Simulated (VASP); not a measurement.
TaTiAlWC4:

```
CELL_PARAMETERS angstrom
-4.36405 4.36405 0.00000
-4.36405 0.00000 4.36405
0.00000 4.36405 4.36405
ATOMIC_POSITIONS crystal
C 0.75556 0.74535 0.74776
C 0.25348 0.74933 0.75603
C 0.75004 0.25487 0.74831
C 0.74890 0.75759 0.25036
C 0.25271 0.25128 0.75168
C 0.25112 0.76024 0.24084
C 0.74842 0.25450 0.24901
C 0.25300 0.25244 0.24757
Al 0.99919 0.99599 0.50234
Al 0.50069 0.49677 0.49912
Ti 0.50238 0.49777 0.99896
Ti 0.99717 0.50195 0.50597
Ta 0.50561 0.00050 0.99547
Ta 0.50311 0.00469 0.49474
W 0.99577 0.00252 0.99970
W 0.99860 0.50918 0.99698
```

```yaml
Program: VASP 6.6.1
Task: relaxation of cell and atoms
Functional: PBE
Potentials_or_basis: VASP PAW PBE potentials, release 64 (C, Al, Ti_sv, Ta_pv, W_sv)
Cutoff: 600 eV
k_mesh: 3 × 3 × 3
Occupations: gaussian, width 0.1 eV
Spin: no spin polarisation
```

At the start: pressure 0.9 GPa; volume 10.39 Å³/atom.

Problem. How do energy, volume and symmetry change on relaxing?

Solution. Over 9 steps the energy falls by 16.5 meV/atom and the volume is 10.37 Å³/atom (-0.2 %); space group P1 (No. 1, to 0.1 Å) before, P-1 (No. 2, to 0.1 Å).

Step by step:
| step | energy change (eV) | largest force (eV/Å) | pressure (GPa) | volume (Å³) |
| --- | --- | --- | --- | --- |
| 1 | 0.0000 | 1.3565 | 0.88 | 166.23 |
| 2 | -0.2276 | 0.2986 | -2.79 | 167.60 |
| 3 | -0.2324 | 0.3132 | -2.41 | 167.42 |
| 4 | -0.2377 | 0.2044 | 3.48 | 163.94 |
| 5 | -0.2558 | 0.1562 | 0.69 | 165.55 |
| 6 | -0.2623 | 0.0830 | -0.08 | 165.95 |
| 7 | -0.2624 | 0.0854 | -0.04 | 165.92 |
| 8 | -0.2638 | 0.0423 | -0.01 | 165.93 |
| 9 | -0.2639 | 0.0390 | -0.01 | 165.93 |

Final structure:
```cif
data_structure
_symmetry_space_group_name_H-M 'P 1'
_symmetry_Int_Tables_number 1
_cell_length_a 6.1531
_cell_length_b 6.1511
_cell_length_c 6.1721
_cell_angle_alpha 60.326
_cell_angle_beta 60.291
_cell_angle_gamma 59.985
_cell_volume 165.93
loop_
_atom_site_label
_atom_site_type_symbol
_atom_site_fract_x
_atom_site_fract_y
_atom_site_fract_z
_atom_site_occupancy
C1 C 0.75585 0.75009 0.74790 1
C2 C 0.24721 0.75128 0.74786 1
C3 C 0.75311 0.25255 0.74454 1
C4 C 0.75243 0.74569 0.25203 1
C5 C 0.24924 0.25887 0.74626 1
C6 C 0.24933 0.75173 0.25316 1
C7 C 0.75469 0.25253 0.25038 1
C8 C 0.24589 0.25420 0.25078 1
Al1 Al 0.00140 0.00116 0.49901 1
Al2 Al 0.50087 0.50172 0.49868 1
Ti1 Ti 0.50099 0.50282 0.99895 1
Ti2 Ti 0.00069 0.50216 0.49962 1
Ta1 Ta 0.50112 0.00273 0.99841 1
Ta2 Ta 0.50085 0.00188 0.49865 1
W1 W 0.00088 0.00285 0.99897 1
W2 W 0.00119 0.50272 0.99963 1
```

Caveat: the k points lie up to 0.42 Å⁻¹ apart in the final cell, too coarse for converged energies and pressures of a metal.

The PBE cell relaxation behind this (16 atoms in its input) needed 58 min on one MPI rank of Intel Xeon 8259CL. Launch command: `mpirun -np 1 vasp_std > vasp.out`. The host was shared with other jobs, which can slow a run.
